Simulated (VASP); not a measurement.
WS2: single point with r2SCAN

System: WS2, a slab with vacuum.

```xyz
3
Lattice="3.1167 0.0000 0.0000 -1.5584 2.7542 0.0000 0.0000 0.0000 30.8326" Properties=species:S:1:pos:R:3 pbc="T T T"
W     0.0000    1.8401    9.0000
S     1.5584    0.9161   10.5703
S     1.5584    0.9161    7.4297
```

This cell differs from its parent crystal: uniaxial x strain -2.0%.

```json
{
  "Program": "VASP 6.6.1",
  "Task": "single point",
  "Functional": "r2SCAN",
  "Potentials or basis": "VASP PAW PBE potentials, release 64 (W_sv, S)",
  "Cutoff": "520 eV",
  "k mesh": "12 × 12 × 1",
  "Occupations": "gaussian, width 0.01 eV",
  "Spin": "no spin polarisation"
}
```

- Largest force: 0.023 eV/Å
- Band gap on the k mesh: 2.08 eV

Forces on the atoms (eV/Å):
```
W    0.000  0.000  0.000
S    0.000  0.000  0.023
S    0.000  0.000 -0.023
```

Levels at points of the mesh, in eV from the valence-band top:
| k point | band 9 | band 10 | band 11 | band 12 | band 13 | band 14 | band 15 | band 16 | band 17 | band 18 |
| --- | --- | --- | --- | --- | --- | --- | --- | --- | --- | --- |
| (0.00, 0.00, 0.00) | -2.86 | -2.35 | -1.76 | -1.60 | -0.13 | 3.10 | 3.17 | 3.23 | 3.40 | 5.67 |
| (0.50, 0.00, 0.00) | -4.69 | -3.69 | -2.33 | -1.40 | -0.98 | 3.15 | 3.62 | 4.41 | 5.03 | 5.68 |
| (0.00, 0.50, 0.00) | -4.72 | -3.44 | -2.42 | -1.18 | -1.09 | 3.14 | 3.58 | 4.50 | 5.12 | 5.57 |

Run time: 19 min on 1 thread of AMD EPYC 9R45 96-Core Processor (Zen 5), on a shared host, peak memory 0.49 GiB.

Caveat: the cell differs from its parent crystal (uniaxial x strain -2.0%); the PAW data sets were made with another functional, which shifts forces and pressure a little; spin-orbit coupling is left out, which moves the levels of the heavy elements.
